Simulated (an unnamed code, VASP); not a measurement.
Two plane-wave programs on HgTe

INCAR

```
PREC     = Accurate       # precision mode
ENCUT    = 600            # plane-wave cutoff, eV
EDIFF    = 1E-6           # SCF threshold, eV
ISMEAR   = 0              # smearing method
SIGMA    = 0.1            # smearing width, eV
LREAL    = False          # projectors in reciprocal space
LASPH    = True           # aspherical terms in the spheres
NELM     = 60             # most SCF steps
ALGO     = Normal         # electronic algorithm
ISIF     = 3              # what is computed and relaxed
LWAVE    = False          # write WAVECAR
LCHARG   = False          # write CHGCAR
GGA      = PE             # functional
IVDW     = 12             # dispersion correction
IBRION   = 2              # ionic algorithm
NSW      = 100            # ionic steps
EDIFFG   = -0.01          # ionic threshold
```

KPOINTS

```
regular mesh
0
Gamma
  10 10 10
```

POSCAR

```
HgTe
1.0
    4.7601888000      0.0000000000      0.0000000000
    0.0000000000      4.7601888000      0.0000000000
    0.0000000000      0.0000000000      5.0691338000
Hg Te
2 2
Direct
    0.0000000000      0.0000000000      0.0000000000
    0.5000000000      0.5000000000      0.0000000000
    0.0000000000      0.5000000000      0.3434660000
    0.5000000000      0.0000000000      0.6565340000
```

Input for the unnamed code:

```yaml
crystal:
  lattice:
    - [4.7601888, 0.0, 0.0]
    - [0.0, 4.7601888, 0.0]
    - [0.0, 0.0, 5.0691338]
  atoms:
    - { symbol: Hg, position: [0.0, 0.0, 0.0] }
    - { symbol: Hg, position: [0.5, 0.5, 0.0] }
    - { symbol: Te, position: [0.0, 0.5, 0.343466] }
    - { symbol: Te, position: [0.5, 0.0, 0.656534] }
basis:
  ecutwfc: 420
kpoints:
  mp_grid: { grid: [10, 10, 10] }
hamiltonian:
  xc: pbe
  dispersion: d3bj
scf:
  occupations: { method: gaussian, width: 0.1 }
output:
  forces: true
  stress: true
  eigenvalues: true
  write_density: true
  write_potential: true
  elf: true
  volumetric_format: npy
relax:
  adjacent_minimum: "off"
  f_tol: 0.01
  max_steps: 80
  cell: { stress_tol: 0.05 }
```

Alike in both runs: task relaxation of cell and atoms; functional PBE; dispersion D3(BJ); k mesh 10 × 10 × 10; occupations gaussian, width 0.1 eV; no spin polarisation.

```csv
,VASP,unnamed code
version,VASP 6.6.1,unnamed code
potentials or method,"VASP PAW PBE potentials, release 64 (Hg, Te)","scalar-relativistic, plane waves, PAW"
plane-wave cutoff (eV),600,420
valence electrons in the cell,36,72
```

The unnamed code gave:

* gap on the k mesh at the Fermi level, each at its own relaxed structure (eV): none
* relaxed volume (Å³/atom): 28.72
* relaxed length of the cell vector where the two differ most in proportion (Å): 4.760

Problem. Estimate VASP's values.

Solution. gap on the k mesh at the Fermi level, each at its own relaxed structure (eV): none; relaxed volume (Å³/atom): 28.81; relaxed length of the cell vector where the two differ most in proportion (Å): 4.766.

A gap of «none» marks a metal or a gap that the smearing closes. VASP's potentials hold 36 valence electrons a cell and the unnamed code's 72, so a difference there can come from the potentials and not from the codes.

Neither program's run includes spin-orbit coupling.

Run times:

- unnamed code: 84 s of wall time on 1 thread of an Arm Neoverse V1, started by `dft run input.yaml --threads 1 --pin off --max-ram 3072MiB --backend cpu --events-out ev --progress --plain --runs-dir out`.

Each run was timed once on a host shared with other jobs, which can slow it. The unnamed code's time covers its whole relaxation, of 2 steps. The unnamed code was a development build. These times show the scale of the cost.
